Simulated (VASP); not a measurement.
# MgO (Fm-3m) in VASP: a series of runs

The runs below take MgO through elastic constants, with LDA.

Everything below comes from runs of VASP 6.6.1. Logs are shortened: lines on timing, memory, paths and dates and some standing lists are left out, and cuts for length are marked.

## (1) The cell of the first run

Symmetry: Fm-3m, No. 225, cubic system. Conventional cell: a = 4.151 Å, b = 4.151 Å, c = 4.151 Å, α = 90.00°, β = 90.00°, γ = 90.00°. Within 2.7 Å of Mg (site symmetry m-3m) lie 6 O at 2.08 Å. Within 2.7 Å of O (site symmetry m-3m) lie 6 Mg at 2.08 Å.

## (2) Elastic constants, LDA

The input, INCAR:

```
SYSTEM = MgO
ALGO     = Normal         ! electronic algorithm
EDIFF    = 1E-8           ! SCF threshold, eV
ENCUT    = 600            ! plane-wave cutoff, eV
IBRION   = 6              ! ionic algorithm
ISIF     = 3              ! what is computed and relaxed
ISMEAR   = 0              ! smearing method
LASPH    = .True.         ! aspherical terms in the spheres
LCHARG   = .False.        ! write CHGCAR
LREAL    = .False.        ! projectors in reciprocal space
LWAVE    = .False.        ! write WAVECAR
NBANDS   = 11             ! bands
NELM     = 80             ! most SCF steps
NFREE    = 2            
NSW      = 1              ! ionic steps
POTIM    = 0.015          ! step
PREC     = Accurate       ! precision mode
SIGMA    = 0.01           ! smearing width, eV
```

The input, KPOINTS:

```
k-points
0
Gamma
  10 10 10
  0 0 0
```

The input, POSCAR:

```
MgO
1.0
    0.0000000000      2.0757469746      2.0757469746
    2.0757469746      0.0000000000      2.0757469746
    2.0757469746      2.0757469746      0.0000000000
Mg O
1 1
Direct
    0.0000000000      0.0000000000      0.0000000000
    0.5000000000      0.5000000000      0.5000000000
```

Potentials or basis: VASP PAW LDA potentials, release 64 (Mg, O).

Started as:

```sh
> cat potpaw_LDA.64/Mg/POTCAR potpaw_LDA.64/O/POTCAR > POTCAR
> mpirun -np 1 vasp_std > vasp.out
```

OUTCAR:

```text
SYSTEM = MgO
   EDIFF = 1E-8
   ENCUT = 600
   IBRION = 6
   ISIF = 3
   ISMEAR = 0
   LASPH = .True.
   LREAL = .False.
   NELM = 80
   NFREE = 2
   NSW = 1
   POTIM = 0.015
   PREC = Accurate

 ion  position               nearest neighbor table
   1  0.000  0.000  0.000-   2 2.08   2 2.08   2 2.08   2 2.08   2 2.08   2 2.08
   2  0.500  0.500  0.500-   1 2.08   1 2.08   1 2.08   1 2.08   1 2.08   1 2.08

  LATTYP: Found a face centered cubic cell.
 ALAT       =     4.1514939492

  Lattice vectors:

 A1 = (   0.0000000000,   2.0757469746,   2.0757469746)
 A2 = (   2.0757469746,   0.0000000000,   2.0757469746)
 A3 = (   2.0757469746,   2.0757469746,   0.0000000000)

Analysis of symmetry for initial positions (statically):
=====================================================================
 Subroutine PRICEL returns:
 Original cell was already a primitive cell.

 Routine SETGRP: Setting up the symmetry group for a
 face centered cubic supercell.

 Subroutine GETGRP returns: Found 48 space group operations
 (whereof 48 operations were pure point group operations)
 out of a pool of 48 trial point group operations.

The static configuration has the point symmetry O_h .

Analysis of symmetry for dynamics (positions and initial velocities):
=====================================================================
 Subroutine PRICEL returns:
 Original cell was already a primitive cell.

 Routine SETGRP: Setting up the symmetry group for a
 face centered cubic supercell.

 Subroutine GETGRP returns: Found 48 space group operations
 (whereof 48 operations were pure point group operations)
 out of a pool of 48 trial point group operations.

The dynamic configuration has the point symmetry O_h .

 Subroutine INISYM returns: Found 48 space group operations
 (whereof 48 operations are pure point group operations),
 and found     1 'primitive' translations

----------------------------------------------------------------------------------------

                                     Primitive cell

  volume of cell :      17.8876

  direct lattice vectors                    reciprocal lattice vectors
     0.000000000  2.075746975  2.075746975    -0.240877143  0.240877143  0.240877143
     2.075746975  0.000000000  2.075746975     0.240877143 -0.240877143  0.240877143
     2.075746975  2.075746975  0.000000000     0.240877143  0.240877143 -0.240877143

  length of vectors
     2.935549524  2.935549524  2.935549524     0.417211449  0.417211449  0.417211449

  position of ions in fractional coordinates (direct lattice)
     0.000000000  0.000000000  0.000000000
     0.500000000  0.500000000  0.500000000

  ion indices of the primitive-cell ions
   primitive index   ion index
                 1           1
                 2           2

----------------------------------------------------------------------------------------

 KPOINTS: k-points

Automatic generation of k-mesh.
 Grid dimensions read from file:
 generate k-points for:   10   10   10

 Generating k-lattice:
[... 106 lines left out ...]
  ---------------------------------------------------
  ext. energy  EPLUGINS =         0.00000000
  ---------------------------------------------------
  free energy    TOTEN  =       -13.44889544 eV

  energy without entropy =      -13.44889544  energy(sigma->0) =      -13.44889544

------------------------ aborting loop because EDIFF is reached ----------------------------------------

  FORCE on cell =-STRESS in cart. coord.  units (eV):
  Direction    XX          YY          ZZ          XY          YZ          ZX
  --------------------------------------------------------------------------------------
  -------------------------------------------------------------------------------------
  Total       -0.1113040     -0.1113040     -0.1113040      0.0000000      0.0000000      0.0000000
  in kB       -9.9693814     -9.9693814     -9.9693814      0.0000000      0.0000000      0.0000000
  external PRESSURE =      -9.9693814 kB  Pullay stress =       0.0000000 kB
[... 89 lines left out ...]
  FREE ENERGIE OF THE ION-ELECTRON SYSTEM (eV)
  ---------------------------------------------------
  free  energy   TOTEN  =       -13.4460879878 eV

  energy  without entropy=      -13.4460879878  energy(sigma->0) =      -13.44608799

[... ionic steps 4 to 14 ...]

--------------------------------------- Ionic step       15  -------------------------------------------

 number of electron       8.0000000 magnetization

------------------------ aborting loop because EDIFF is reached ----------------------------------------
[... 67 lines left out ...]
--------------------------------------- Ionic step       17  -------------------------------------------

 number of electron       8.0000000 magnetization

 Free energy of the ion-electron system (eV)
  ---------------------------------------------------
  ext. energy  EPLUGINS =         0.00000000
  ---------------------------------------------------
  free energy    TOTEN  =       -13.44819155 eV

  energy without entropy =      -13.44819155  energy(sigma->0) =      -13.44819155

 E-fermi :   3.3176     XC(G=0): -11.8029

 val. band max:        3.2155798970   @ k =   0.0000   0.0000   0.0000
 cond. band min:       8.3089828851   @ k =   0.0000   0.0000   0.0000
 fundamental gap:      5.0934029881
 Fermi energy:         3.3175810831

 k-point     1 :       0.0000    0.0000    0.0000
  band No.  band energies     occupation
      1     -14.0190      2.00000
      2       3.2153      2.00000
      3       3.2156      2.00000
      4       3.2156      2.00000
      5       8.3090      0.00000
      6      18.9798      0.00000
      7      18.9803      0.00000
      8      18.9803      0.00000
      9      23.1185      0.00000
     10      24.8172      0.00000
     11      24.8179      0.00000
[... 309 lines left out ...]
 k-point    24 :       0.4000    0.3000    0.0000
  band No.  band energies     occupation
      1     -12.6148      2.00000
      2      -0.5578      2.00000
      3       1.8213      2.00000
      4       2.0574      2.00000
      5      12.9602      0.00000
      6      13.3875      0.00000
      7      17.0026      0.00000
      8      21.6480      0.00000
      9      21.8665      0.00000
     10      28.3249      0.00000
     11      30.7875      0.00000

 [... further k-points ...]
[... 5 lines left out ...]
  --------------------------------------------------------------------------------------
  -------------------------------------------------------------------------------------
  Total       -0.1007701     -0.1112548     -0.1112548     -0.0000000      0.0000000      0.0000000
  in kB       -9.0258679     -9.9649731     -9.9649731     -0.0000000      0.0000000      0.0000000
  external PRESSURE =      -9.6519380 kB  Pullay stress =       0.0000000 kB
[... 17 lines left out ...]
  FREE ENERGIE OF THE ION-ELECTRON SYSTEM (eV)
  ---------------------------------------------------
  free  energy   TOTEN  =       -13.4481915488 eV

  energy  without entropy=      -13.4481915488  energy(sigma->0) =      -13.44819155

 INTERNAL STRAIN TENSORS FROM STRAINED CELLS
 ============================================

 INTERNAL STRAIN TENSOR FOR ION    1 for displacements in x,y,z  (eV/Angst):
          X           Y           Z          XY          YZ          ZX
  --------------------------------------------------------------------------------
  x     0.00000     0.00000     0.00000     0.00000     0.00000     0.00000
  y    -0.00000     0.00000     0.00000     0.00000     0.00000    -0.00000
  z     0.00000    -0.00000    -0.00000    -0.00000     0.00000    -0.00000

 INTERNAL STRAIN TENSORS FROM DISPLACED ATOMS
 ============================================

 INTERNAL STRAIN TENSOR FOR ION    1 for displacements in x,y,z  (eV/Angst):
          X           Y           Z          XY          YZ          ZX
  --------------------------------------------------------------------------------
  x     0.00000     0.00000     0.00000     0.00000     0.00000     0.00000
  y     0.00000     0.00000     0.00000     0.00000     0.00000     0.00000
  z     0.00000     0.00000     0.00000     0.00000     0.00000     0.00000

 INTERNAL STRAIN TENSOR FOR ION    2 for displacements in x,y,z  (eV/Angst):
          X           Y           Z          XY          YZ          ZX
  --------------------------------------------------------------------------------
  x     0.00000     0.00000     0.00000     0.00000     0.00000     0.00000
  y     0.00000     0.00000     0.00000     0.00000     0.00000     0.00000
  z     0.00000     0.00000     0.00000     0.00000     0.00000     0.00000

 Eigenvectors and eigenvalues of the dynamical matrix
 ----------------------------------------------------

   1 f  =   12.594155 THz    79.131407 2PiTHz  420.095780 cm-1    52.085215 meV
             X         Y         Z           dx          dy          dz
      0.000000  0.000000  0.000000     0.000000    0.630092    0.000000
      2.075747  2.075747  2.075747     0.000000   -0.776521    0.000000
[... 21 lines left out ...]
   6 f/i=    0.000550 THz     0.003456 2PiTHz    0.018345 cm-1     0.002275 meV
             X         Y         Z           dx          dy          dz
      0.000000  0.000000  0.000000     0.000000    0.000000    0.776521
      2.075747  2.075747  2.075747     0.000000    0.000000    0.630092

--------------------------------------------------------------------------------------------------------

 ELASTIC MODULI CONTR FROM IONIC RELAXATION (kBar)
 Direction    XX          YY          ZZ          XY          YZ          ZX
 --------------------------------------------------------------------------------
 XX           0.0000      0.0000      0.0000      0.0000      0.0000      0.0000
 YY           0.0000      0.0000      0.0000      0.0000      0.0000      0.0000
 ZZ           0.0000      0.0000      0.0000      0.0000      0.0000      0.0000
 XY           0.0000      0.0000      0.0000      0.0000      0.0000      0.0000
 YZ           0.0000      0.0000      0.0000      0.0000      0.0000      0.0000
 ZX           0.0000      0.0000      0.0000      0.0000      0.0000      0.0000
 --------------------------------------------------------------------------------

 TOTAL ELASTIC MODULI (kBar)
 Direction    XX          YY          ZZ          XY          YZ          ZX
 --------------------------------------------------------------------------------
 XX        3356.8587    960.1268    960.1268     -0.0000      0.0000      0.0000
 YY         960.1268   3356.8587    960.1268      0.0000     -0.0000      0.0000
 ZZ         960.1268    960.1268   3356.8587      0.0000     -0.0000     -0.0000
 XY          -0.0000      0.0000      0.0000   1555.8459      0.0000     -0.0000
 YZ           0.0000     -0.0000     -0.0000      0.0000   1555.8459      0.0000
 ZX           0.0000      0.0000     -0.0000     -0.0000      0.0000   1555.8459
 --------------------------------------------------------------------------------
```

Wall time 5.3 min (1 thread of Intel Xeon 8259CL, shared host); peak memory 0.24 GiB.

Results:

- Elastic constants C11, C12, C44: 335, 95, 156 GPa
- Voigt bulk modulus: 175 GPa
- Highest phonon frequency at Γ, LO-TO splitting left out: 420 cm⁻¹

Phonon frequencies in cm⁻¹ (negative: imaginary):
```
              q point        frequencies
(0.000, 0.000, 0.000)  0 0 0 420 420 420
```

Elastic tensor in Voigt notation (GPa, in the Cartesian axes of the cell as first typed):
```
335  95  95   0   0   0
 95 335  95   0   0   0
 95  95 335   0   0   0
  0   0   0 156   0   0
  0   0   0   0 156   0
  0   0   0   0   0 156
```

Clamped-ion elastic tensor (GPa):
```
335  95  95   0   0   0
 95 335  95   0   0   0
 95  95 335   0   0   0
  0   0   0 156   0   0
  0   0   0   0 156   0
  0   0   0   0   0 156
```

Note on the elastic constants: the cell is under a tension of 1.0 GPa (a pressure of −1.0 GPa), the mean of the first three numbers on OUTCAR's first "in kB" line. By convention, VASP's IBRION = 6 tables give the curvature of the energy in logarithmic strain, while the moduli and stability follow from the slopes of stress against strain. In a stressed cell the two differ by the pressure in the nine constants of the upper-left block (C11, C12, …, C33). So 1.0 GPa was taken from those nine, and the others, such as C44, are unchanged. That makes C11 335 GPa in place of 336, and the Voigt bulk modulus 175 GPa in place of 176. The table in the OUTCAR excerpt is as VASP printed it.

## (3) Elastic constants, LDA

This run uses another cell than the first one, of 8.99 Å³/atom.

The input, INCAR:

```
ALGO     = Normal         # electronic algorithm
EDIFF    = 1E-8           # SCF threshold, eV
ENCUT    = 600            # plane-wave cutoff, eV
IBRION   = 6              # ionic algorithm
ISIF     = 3              # what is computed and relaxed
ISMEAR   = 0              # smearing method
LASPH    = T              # aspherical terms in the spheres
LCHARG   = F              # write CHGCAR
LREAL    = F              # projectors in reciprocal space
LWAVE    = F              # write WAVECAR
NBANDS   = 11             # bands
NELM     = 80             # most SCF steps
NFREE    = 2            
NSW      = 1              # ionic steps
POTIM    = 0.015          # step
PREC     = Accurate       # precision mode
SIGMA    = 0.01           # smearing width, eV
```

The input, KPOINTS:

```
k-points
0
Gamma
  10 10 10
```

The input, POSCAR:

```
MgO
1.0
    0.0000000000      2.0795917026      2.0795917026
    2.0795917026      0.0000000000      2.0795917026
    2.0795917026      2.0795917026      0.0000000000
Mg O
1 1
Direct
    0.0000000000      0.0000000000      0.0000000000
    0.5000000000      0.5000000000      0.5000000000
```

Potentials or basis: VASP PAW LDA potentials, release 64 (Mg, O).

Started as:

```sh
> cat potpaw_LDA.64/Mg/POTCAR potpaw_LDA.64/O/POTCAR > POTCAR
> mpirun -np 1 vasp_std > vasp.out
```

Wall time 5.3 min (1 thread of Intel Xeon 8259CL, shared host); peak memory 0.25 GiB.

Results (log left out):

* Elastic constants C11, C12, C44: 326, 94, 155 GPa
* Voigt bulk modulus: 171 GPa
* Highest phonon frequency at Γ, LO-TO splitting left out: 415 cm⁻¹

Phonon frequencies in cm⁻¹ (negative: imaginary):
| q point | frequencies |
| --- | --- |
| (0.000, 0.000, 0.000) | 0 0 0 415 415 415 |

Elastic tensor in Voigt notation (GPa, in the Cartesian axes of the cell as first typed):
```
326  94  94   0   0   0
 94 326  94   0   0   0
 94  94 326   0   0   0
  0   0   0 155   0   0
  0   0   0   0 155   0
  0   0   0   0   0 155
```

Clamped-ion elastic tensor (GPa):
```
326  94  94   0   0   0
 94 326  94   0   0   0
 94  94 326   0   0   0
  0   0   0 155   0   0
  0   0   0   0 155   0
  0   0   0   0   0 155
```

Note on the elastic constants: here the cell is under a tension of 2.0 GPa (a pressure of −2.0 GPa), so 2.0 GPa was taken from the nine constants of the upper-left block (C11, C12, …, C33). That makes C11 326 GPa in place of 328, and the Voigt bulk modulus 171 GPa in place of 173.

Caveat: the cell is under stress, which shifts elastic constants.
